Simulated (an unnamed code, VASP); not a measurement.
**Two plane-wave programs on BiTe**

```xyz
4
Lattice="4.1949 0.0000 0.0000 -2.0975 3.6329 0.0000 0.0000 0.0000 8.7123" Properties=species:S:1:pos:R:3 pbc="T T T"
Bi    0.0000    2.4219    2.1781
Bi    2.0975    1.2110    6.5342
Te    0.0000    0.0000    0.0000
Te    0.0000    0.0000    4.3561
```

Alike in both runs: task single point; functional LDA; k mesh 8 × 8 × 6; occupations gaussian, width 0.05 eV; no spin polarisation.

```csv
,VASP,unnamed code
version,VASP 6.6.1,unnamed code
potentials or method,"VASP PAW LDA potentials, release 64 (Bi_d, Te)","scalar-relativistic, plane waves, PAW"
plane-wave cutoff (eV),520,420
valence electrons in the cell,42,62
```

VASP gave:

```
gap on the k mesh at the Fermi level (eV)                     : none
pressure (GPa)                                                : -3.6
traceless stress, the component that is largest in VASP (GPa) : -0.50
```

Task: Estimate the unnamed code's values.

Result: gap on the k mesh at the Fermi level (eV): none; pressure (GPa): -3.6; traceless stress, the component that is largest in VASP (GPa): -0.53.

LDA's correlation is that of Perdew and Zunger in VASP and of Perdew and Wang (1992) in the unnamed code. A gap of «none» marks a metal or a gap that the smearing closes. VASP's potentials hold 42 valence electrons a cell and the unnamed code's 62, so a difference there can come from the potentials and not from the codes.

Spin-orbit coupling is off throughout.

How long it took:

|  | VASP | unnamed code |
| --- | --- | --- |
| wall time | not given | 5.6 s |
| run on | 1 core | 2 threads |
| processor | Intel Xeon Platinum 8559C (Emerald Rapids) | Arm Neoverse V2 |
| launch command | `mpirun -np 1 vasp_std > vasp.out` | `dft run input.yaml --threads 2 --pin off --max-ram 2662MiB --backend cpu --events-out ev --progress --plain --runs-dir out` |

Each run was timed once on a shared host, so it is rough. A time includes anything else that the run computed. The unnamed code was a development build.
